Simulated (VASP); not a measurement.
Wanted: the native input for a VASP 6.6.1 run.

```
Task                   : single point
Functional             : PBE
Potentials or basis    : VASP PAW PBE potentials, release 64 (B, N)
Cutoff                 : 520 eV
k mesh                 : 2 × 2 × 2
Occupations            : gaussian, width 0.05 eV
Spin                   : collinear spin
Dipole correction      : no
Further INCAR settings : LREAL = Auto; ALGO = Normal; EDIFF = 1e-06; NBANDS = 128
```

The structure of B23N24 (a cell with a defect) lies in POSCAR:

```
B23N24
1.0
    3.7473600000     -2.1635390000     -6.6357000000
    3.7473600000     -2.1635390000      6.6357000000
   -7.4947200000     -4.3270790000      0.0000000000
B N
23 24
Direct
    0.2096888055      0.4599223717      0.8334417573
    0.3788601068      0.6291068955      0.6686533199
    0.8753325074      0.1255036959      0.6665365362
    0.0438500455      0.2940684139      0.5001085411
    0.5457312992      0.7958737341      0.5018078018
    0.7105149029      0.9606984036      0.3326199503
    0.2113706764      0.4615446782      0.3342883617
    0.3771754095      0.6274095964      0.1667974500
    0.8774315307      0.1275521370      0.1651184230
    0.0422619073      0.2924122280      0.0003548746
    0.5436302127      0.7938692649     -0.0017400005
    0.6238902073      0.3727956732      0.8335653499
    0.1225804434      0.8741072156      0.8335639166
    0.2908573616      0.0396702710      0.6670849129
    0.7894515798      0.5410779279      0.6670868378
    0.9566762351      0.7071564726      0.5003441619
    0.4569235016      0.2069078839      0.5003446183
    0.6234599323      0.3737024007      0.3335668989
    0.1234774103      0.8736824171      0.3335630198
    0.2899056639      0.0403679869      0.1667841080
    0.7901489163      0.5401241988      0.1667837615
    0.9559286342      0.7075594697      0.0000443367
    0.4573378321      0.2061514521      0.0000453552
    0.4567409623      0.2067962145      0.8335650481
    0.9565578943      0.7069780497      0.8335650426
    0.1233067284      0.8736153488      0.6669062827
    0.6234025894      0.3735192586      0.6669077331
    0.7898399727      0.5405740044      0.5002414683
    0.2903424371      0.0400717704      0.5002410810
    0.4567713162      0.2070049624      0.3335660487
    0.9567837790      0.7069906581      0.3335640625
    0.1231807947      0.8738818562      0.1668889880
    0.6236617698      0.3734030017      0.1668898649
    0.7900551379      0.5401806190      0.0002216245
    0.2899744841      0.0402645516      0.0002215185
    0.8837037258      0.1338955776      0.8334382326
    0.3756191144      0.6258969321      0.8334439126
    0.5374720600      0.7876142484      0.6603765220
    0.0434921218      0.2937101979      0.6664643201
    0.2105657260      0.4608012398      0.5004741351
    0.7105444654      0.9606606506      0.4985681542
    0.8774774979      0.1276704769      0.3333899740
    0.3775216242      0.6277340043      0.3335016433
    0.5435201435      0.7937757193      0.1664549962
    0.0454566618      0.2955527671      0.1683409486
    0.2104738367      0.4606853391      0.0004128837
    0.7105498111      0.9606476554      0.0065958308
```

One way to write it, as run:

INCAR

```
SYSTEM = B23N24
PREC     = Accurate       ! precision mode
ENCUT    = 520            ! plane-wave cutoff, eV
EDIFF    = 1E-6           ! SCF threshold, eV
ISMEAR   = 0              ! smearing method
SIGMA    = 0.05           ! smearing width, eV
LREAL    = Auto         
LASPH    = .True.         ! aspherical terms in the spheres
NELM     = 150            ! most SCF steps
ALGO     = Normal         ! electronic algorithm
ISIF     = 2              ! what is computed and relaxed
LWAVE    = .False.        ! write WAVECAR
LCHARG   = .True.         ! write CHGCAR
ISPIN    = 2              ! spin polarisation
MAGMOM   = 0 0 0 0 0 0 0 0 0 0 0 0 0 0 0 0 0 0 0 0 0 0 0 0.01 0.01 0 0 0 0 0 0 0 0 0 0 0.41 0.05 0.41 0.05 0.05 0.05 0.05 0.05 0.05 0.05 0.05 0.41 ! initial moments
LORBIT   = 11             ! projections on sites
GGA      = PE             ! functional
LELF     = .True.         ! ELF
LVHAR    = .True.       
NBANDS   = 128            ! bands
LUSENCCL = .False.
```

KPOINTS

```
Automatic mesh
0
Gamma
  2 2 2
  0 0 0
```

Potentials or basis: VASP PAW PBE potentials, release 64 (B, N).

Run with:

```sh
$ cat potpaw_PBE.64/B/POTCAR potpaw_PBE.64/N/POTCAR > POTCAR
$ mpirun -np 1 vasp_std > vasp.out
```

Results of the run:

The pressure is 5.4 GPa, the largest force is 0.014 eV/Å and the band gap on the k mesh is zero (filled and empty bands overlap). The net moment is 3.00 μB per cell, the site moments are B -0.01, +0.01, -0.00 (each value once); N +0.01, +0.00, +0.56, +0.07, +0.06 (each value once) μB and the valence electrons inside the program's atomic spheres are B 2.19, 2.21, 2.20, 2.18 (each value once); N 4.03, 3.82, 4.01 (each value once).

Caveat: the k points lie up to 0.48 Å⁻¹ apart.

Run time: 8.2 min on 1 × NVIDIA H100 80GB with 1 thread of AMD EPYC 7R13 Processor (Zen 3), with other jobs on the host, peak memory 1.8 GiB.
